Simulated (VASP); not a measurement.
# AcCl2 (Fm-3m) in VASP: further runs

Runs on AcCl2. Level: LDA. Tasks: single point.

All numbers are computed with VASP 6.6.1; they aren't measurements. Logs are shortened: lines on timing, memory, paths and dates and some standing lists are left out, and cuts for length are marked.

### Step 1. The cell of the first run

It takes space group Fm-3m (No. 225, cubic). Conventional cell: a = 7.309 Å, b = 7.309 Å, c = 7.309 Å, α = 90.00°, β = 90.00°, γ = 90.00°. Within 4.2 Å of Ac (site symmetry m-3m) lie 8 Cl at 3.16 Å. Within 4.2 Å of Cl (site symmetry -43m) lie 4 Ac at 3.16 Å and 6 Cl at 3.65 Å.

### Step 2. Single point, LDA

INCAR

```
PREC     = Accurate       # precision mode
ENCUT    = 520            # plane-wave cutoff, eV
EDIFF    = 1E-6           # SCF threshold, eV
ISMEAR   = 0              # smearing method
SIGMA    = 0.05           # smearing width, eV
LREAL    = False          # projectors in reciprocal space
LASPH    = True           # aspherical terms in the spheres
NELM     = 100            # most SCF steps
ALGO     = Fast           # electronic algorithm
ISIF     = 2              # what is computed and relaxed
LWAVE    = False          # write WAVECAR
LCHARG   = True           # write CHGCAR
LELF     = True           # ELF
LVHAR    = True         
NBANDS   = 20             # bands
```

KPOINTS

```
regular mesh
0
Gamma
  8 8 8
```

POSCAR

```
AcCl2
1.0
    0.0000000000      3.6545030430      3.6545030430
    3.6545030430      0.0000000000      3.6545030430
    3.6545030430      3.6545030430      0.0000000000
Ac Cl
1 2
Direct
    0.0000000000      0.0000000000      0.0000000000
    0.2500000000      0.2500000000      0.2500000000
    0.7500000000      0.7500000000      0.7500000000
```

Potentials or basis: VASP PAW LDA potentials, release 64 (Ac, Cl).

Launch:

```console
> cat potpaw_LDA.64/Ac/POTCAR potpaw_LDA.64/Cl/POTCAR > POTCAR
> mpirun -np 1 vasp_std > vasp.out
```

OUTCAR:

```text
PREC = Accurate
   ENCUT = 520
   EDIFF = 1E-6
   ISMEAR = 0
   LREAL = False
   LASPH = True
   NELM = 100
   ISIF = 2

 ion  position               nearest neighbor table
   1  0.000  0.000  0.000-   3 3.16   3 3.16   3 3.16   2 3.16   3 3.16   2 3.16   2 3.16   2 3.16

   2  0.250  0.250  0.250-   1 3.16   1 3.16   1 3.16   1 3.16
   3  0.750  0.750  0.750-   1 3.16   1 3.16   1 3.16   1 3.16

  LATTYP: Found a face centered cubic cell.
 ALAT       =     7.3090060860

  Lattice vectors:

 A1 = (   0.0000000000,   3.6545030430,   3.6545030430)
 A2 = (   3.6545030430,   0.0000000000,   3.6545030430)
 A3 = (   3.6545030430,   3.6545030430,   0.0000000000)

Analysis of symmetry for initial positions (statically):
=====================================================================
 Subroutine PRICEL returns:
 Original cell was already a primitive cell.

 Routine SETGRP: Setting up the symmetry group for a
 face centered cubic supercell.

 Subroutine GETGRP returns: Found 48 space group operations
 (whereof 48 operations were pure point group operations)
 out of a pool of 48 trial point group operations.

The static configuration has the point symmetry O_h .

Analysis of symmetry for dynamics (positions and initial velocities):
=====================================================================
 Subroutine PRICEL returns:
 Original cell was already a primitive cell.

 Routine SETGRP: Setting up the symmetry group for a
 face centered cubic supercell.

 Subroutine GETGRP returns: Found 48 space group operations
 (whereof 48 operations were pure point group operations)
 out of a pool of 48 trial point group operations.

The dynamic configuration has the point symmetry O_h .

 Subroutine INISYM returns: Found 48 space group operations
 (whereof 48 operations are pure point group operations),
 and found     1 'primitive' translations

----------------------------------------------------------------------------------------

                                     Primitive cell

  volume of cell :      97.6146

  direct lattice vectors                    reciprocal lattice vectors
     0.000000000  3.654503043  3.654503043    -0.136817508  0.136817508  0.136817508
     3.654503043  0.000000000  3.654503043     0.136817508 -0.136817508  0.136817508
     3.654503043  3.654503043  0.000000000     0.136817508  0.136817508 -0.136817508

  length of vectors
     5.168247767  5.168247767  5.168247767     0.236974876  0.236974876  0.236974876

  position of ions in fractional coordinates (direct lattice)
     0.000000000  0.000000000  0.000000000
     0.250000000  0.250000000  0.250000000
     0.750000000  0.750000000  0.750000000

  ion indices of the primitive-cell ions
   primitive index   ion index
                 1           1
                 2           2
                 3           3

----------------------------------------------------------------------------------------

 KPOINTS: regular mesh

Automatic generation of k-mesh.
 Grid dimensions read from file:
 generate k-points for:    8    8    8

 Generating k-lattice:

  Cartesian coordinates                     Fractional coordinates (reciprocal lattice)
    -0.017102189  0.017102189  0.017102189     0.125000000  0.000000000  0.000000000
     0.017102189 -0.017102189  0.017102189     0.000000000  0.125000000  0.000000000
     0.017102189  0.017102189 -0.017102189     0.000000000  0.000000000  0.125000000

  Length of vectors
     0.029621859  0.029621859  0.029621859

  Shift w.r.t. Gamma in fractional coordinates (k-lattice)
     0.000000000  0.000000000  0.000000000

 Subroutine IBZKPT returns following result:
 ===========================================

 Found     29 irreducible k-points:

 Following reciprocal coordinates:
            Coordinates               Weight
  0.000000  0.000000  0.000000      1.000000
  0.125000  0.000000  0.000000      8.000000
  0.250000  0.000000  0.000000      8.000000
  0.375000  0.000000  0.000000      8.000000
  0.500000  0.000000  0.000000      4.000000
  0.125000  0.125000  0.000000      6.000000
[... 16 lines left out ...]
  0.500000  0.250000  0.125000     48.000000
 -0.375000  0.250000  0.125000     24.000000
 [... further k-points ...]
   k-points           NKPTS =     29   k-points in BZ     NKDIM =     29   number of bands    NBANDS=     20
   number of dos      NEDOS =    301   number of ions     NIONS =      3
   total plane-waves  NPLWV =  64000
   dimension x,y,z NGX =    40 NGY =   40 NGZ =   40
   dimension x,y,z NGXF=    80 NGYF=   80 NGZF=   80
   ions per type =               1   2
   NGX,Y,Z   is equivalent  to a cutoff of  12.87, 12.87, 12.87 a.u.
   NGXF,Y,Z  is equivalent  to a cutoff of  25.73, 25.73, 25.73 a.u.
 SYSTEM =  unknown system
   PREC   = accura    normal or accurate (medium, high low for compatibility)
   ISTART =      0    job   : 0-new  1-cont  2-samecut
   ICHARG =      2    charge: 1-file 2-atom 10-const
   ISPIN  =      1    spin polarized calculation?
   LNONCOLLINEAR =      F non collinear calculations
   LSORBIT =      F    spin-orbit coupling
   LASPH  =      T    aspherical Exc in radial PAW
   ENCUT  =  520.0 eV  38.22 Ry    6.18 a.u.   9.61  9.61  9.61*2*pi/ulx,y,z
   NELM   =    100;   NELMIN=  2; NELMDL= -5     # of ELM steps
   EDIFF  = 0.1E-05   stopping-criterion for ELM
   LREAL  =      F    real-space projection
   EDIFFG = 0.1E-04   stopping-criterion for IOM
   NSW    =      0    number of steps for IOM
   IBRION =     -1    ionic relax: 0-MD 1-quasi-New 2-CG
   NFREE  =      0    steps in history (QN), initial steepest desc. (CG)
   ISIF   =      2    stress and relaxation
   ISYM   =      2    0-nonsym 1-usesym 2-fastsym
   POTIM  = 0.5000    time-step for ionic-motion
   TEBEG  =    0.0;   TEEND  =   0.0 temperature during run
   PSTRESS=    0.0 pullay stress
   NELECT =      25.0000    total number of electrons
   NUPDOWN=      -1.0000    fix difference up-down
   EMIN   =  10.00;   EMAX   =-10.00  energy-range for DOS
   EFERMI =   0.00;   METHOD = LEGACY
   ISMEAR =     0;   SIGMA  =   0.05  broadening in eV -4-tet -1-fermi 0-gaus
   EFERMI_NEDOS =   21; number of points for ismear=-14 and -15
   IALGO  =     68    algorithm
   IMIX   =      4    mixing-type and parameters
     AMIX     =   0.40;   BMIX     =  1.00
     AMIX_MAG =   1.60;   BMIX_MAG =  1.00
  volume/ion in A,a.u.               =      32.54       219.58
  Fermi-wavevector in a.u.,A,eV,Ry     =   1.039640  1.964636 14.705888  1.080852
  Thomas-Fermi vector in A             =   2.174180
   LORBIT       =      0    0 simple, 1 ext, 2 COOP (PROOUT), +10 PAW based schemes
   GGA     = CA    functional components
   LHFCALC =     F    Hartree Fock is set to
   AEXX    =    0.0000 exact exchange contribution
   IVDW    =     0    specifies the selected vdW correction
   LEPSILON=     F    determine dielectric tensor
   LRPA    =     F    only Hartree local field effects (RPA)
 non-spin polarized calculation
 RMM-DIIS sequential band-by-band and
 Gauss-broadening in eV      SIGMA  =   0.05
  energy-cutoff  :      520.00
  volume of cell :       97.61
 maximum number of plane-waves:      2685
 NGX is ok and might be reduce to    40
   NGX = 19   NGY = 19   NGZ = 19

 number of electron      25.0000002 magnetization

 Free energy of the ion-electron system (eV)
  ---------------------------------------------------
  ext. energy  EPLUGINS =         0.00000000
  ---------------------------------------------------
  free energy    TOTEN  =       -14.89799088 eV

  energy without entropy =      -14.89345904  energy(sigma->0) =      -14.89572496

 E-fermi :   5.9220     XC(G=0):  -9.0038

 val. band max:        5.9212281101   @ k =  -0.2500   0.5000   0.2500
 cond. band min:       5.9733824332   @ k =   0.1250   0.0000   0.0000
 fundamental gap:      0.0521543231
 Fermi energy:         5.9219789721

 k-point     1 :       0.0000    0.0000    0.0000
  band No.  band energies     occupation
      1     -31.6090      2.00000
      2     -12.2575      2.00000
      3     -11.6624      2.00000
      4     -11.3247      2.00000
      5     -11.3247      2.00000
      6     -11.3247      2.00000
[... 12 lines left out ...]
     19       8.9783      0.00000
     20       8.9911      0.00000

 k-point     2 :       0.1250    0.0000    0.0000
  band No.  band energies     occupation
      1     -31.6085      2.00000
      2     -12.3635      2.00000
      3     -11.6997      2.00000
      4     -11.3297      2.00000
      5     -11.3297      2.00000
      6     -11.1747      2.00000
[... 12 lines left out ...]
     19       8.9443      0.00000
     20       8.9722      0.00000

 k-point     3 :       0.2500    0.0000    0.0000
  band No.  band energies     occupation
      1     -31.6071      2.00000
      2     -12.5340      2.00000
      3     -11.8143      2.00000
      4     -11.3417      2.00000
      5     -11.3417      2.00000
      6     -10.8676      2.00000
[... 12 lines left out ...]
     19       8.5789      0.00000
     20       8.9833      0.00000

 k-point     4 :       0.3750    0.0000    0.0000
  band No.  band energies     occupation
      1     -31.6058      2.00000
      2     -12.6488      2.00000
      3     -11.9348      2.00000
      4     -11.3536      2.00000
      5     -11.3536      2.00000
      6     -10.6017      2.00000
[... 12 lines left out ...]
     19       8.2879      0.00000
     20       8.9797      0.00000

 k-point     5 :       0.5000    0.0000    0.0000
  band No.  band energies     occupation
      1     -31.6053      2.00000
      2     -12.6865      2.00000
      3     -11.9855      2.00000
      4     -11.3585      2.00000
      5     -11.3585      2.00000
      6     -10.4981      2.00000
[... 12 lines left out ...]
     19       8.5482      0.00000
     20       8.5844      0.00000

 k-point     6 :       0.1250    0.1250    0.0000
  band No.  band energies     occupation
      1     -31.6083      2.00000
      2     -12.3975      2.00000
      3     -11.6969      2.00000
      4     -11.3367      2.00000
      5     -11.3367      2.00000
      6     -11.1305      2.00000
[... 12 lines left out ...]
     19       8.9386      0.00000
     20       8.9614      0.00000

 k-point     7 :       0.2500    0.1250    0.0000
  band No.  band energies     occupation
      1     -31.6072      2.00000
      2     -12.5313      2.00000
      3     -11.8104      2.00000
      4     -11.3501      2.00000
      5     -11.2913      2.00000
      6     -10.9171      2.00000
[... 12 lines left out ...]
     19       8.8086      0.00000
     20       8.8962      0.00000
[... 277 lines left out ...]
 k-point    20 :      -0.3750    0.3750    0.0000
  band No.  band energies     occupation
      1     -31.6041      2.00000
      2     -12.6824      2.00000
      3     -12.3037      2.00000
      4     -11.3906      2.00000
      5     -10.9814      2.00000
      6     -10.5205      2.00000
[... 12 lines left out ...]
     19       8.2327      0.00000
     20       8.7408      0.00000

 k-point    21 :       0.5000    0.5000    0.0000
  band No.  band energies     occupation
      1     -31.6040      2.00000
      2     -12.8459      2.00000
      3     -11.8871      2.00000
      4     -11.4057      2.00000
      5     -11.4057      2.00000
      6     -10.3344      2.00000
[... 12 lines left out ...]
     19       8.3723      0.00000
     20       8.4380      0.00000

 k-point    22 :       0.3750    0.2500    0.1250
  band No.  band energies     occupation
      1     -31.6061      2.00000
      2     -12.6139      2.00000
      3     -11.9797      2.00000
      4     -11.3581      2.00000
      5     -11.1763      2.00000
      6     -10.7694      2.00000
[... 12 lines left out ...]
     19       8.6191      0.00000
     20       8.8845      0.00000

 k-point    23 :       0.5000    0.2500    0.1250
  band No.  band energies     occupation
      1     -31.6051      2.00000
      2     -12.6322      2.00000
      3     -12.2057      2.00000
      4     -11.3712      2.00000
      5     -11.0256      2.00000
      6     -10.6541      2.00000
[... 12 lines left out ...]
     19       8.5559      0.00000
     20       8.7251      0.00000

 k-point    24 :      -0.3750    0.2500    0.1250
  band No.  band energies     occupation
      1     -31.6046      2.00000
      2     -12.6104      2.00000
      3     -12.3204      2.00000
      4     -11.3772      2.00000
      5     -10.9698      2.00000
      6     -10.6056      2.00000
[... 12 lines left out ...]
     19       8.3129      0.00000
     20       8.4556      0.00000

 [... further k-points ...]
[... 5 lines left out ...]
  --------------------------------------------------------------------------------------
  -------------------------------------------------------------------------------------
  Total       -3.7020657     -3.7020657     -3.7020657      0.0000000      0.0000000     -0.0000000
  in kB      -60.7630730    -60.7630730    -60.7630730      0.0000000      0.0000000     -0.0000000
  external PRESSURE =     -60.7630730 kB  Pullay stress =       0.0000000 kB

 VOLUME and BASIS-vectors are now :
 -----------------------------------------------------------------------------
  energy-cutoff  :      520.00
  volume of cell :       97.61
      direct lattice vectors                 reciprocal lattice vectors
     0.000000000  3.654503043  3.654503043    -0.136817508  0.136817508  0.136817508
     3.654503043  0.000000000  3.654503043     0.136817508 -0.136817508  0.136817508
     3.654503043  3.654503043  0.000000000     0.136817508  0.136817508 -0.136817508

 POSITION                                       TOTAL-FORCE (eV/Angst)
 -----------------------------------------------------------------------------------
      0.00000      0.00000      0.00000        -0.000000      0.000000      0.000000
      1.82725      1.82725      1.82725        -0.000000     -0.000000     -0.000000
      5.48175      5.48175      5.48175         0.000000      0.000000      0.000000
 -----------------------------------------------------------------------------------
    total drift:                               -0.000000     -0.000000      0.000000

  FREE ENERGIE OF THE ION-ELECTRON SYSTEM (eV)
  ---------------------------------------------------
  free  energy   TOTEN  =       -14.8979908798 eV

  energy  without entropy=      -14.8934590448  energy(sigma->0) =      -14.89572496
```

Wall time 83 s (1 thread of Intel Xeon Platinum 8488C (Sapphire Rapids), shared host); peak memory 0.24 GiB.

What came out:

```yaml
Free_energy: -14.8980 eV
Pressure: -6.1 GPa
Band_gap_on_the_k_mesh: zero (an odd number of electrons rules out a gap without spin polarisation)
```

Caveat: the cell stands under tension; spin-orbit coupling is left out, which moves the levels of the heavy elements; an odd number of electrons without spin polarisation forces a metal; a magnetic or distorted state may lie lower.

(Part 1 of 2 ends here.)

The gap in the log of VASP goes by the Fermi energy; the results here count the filled bands.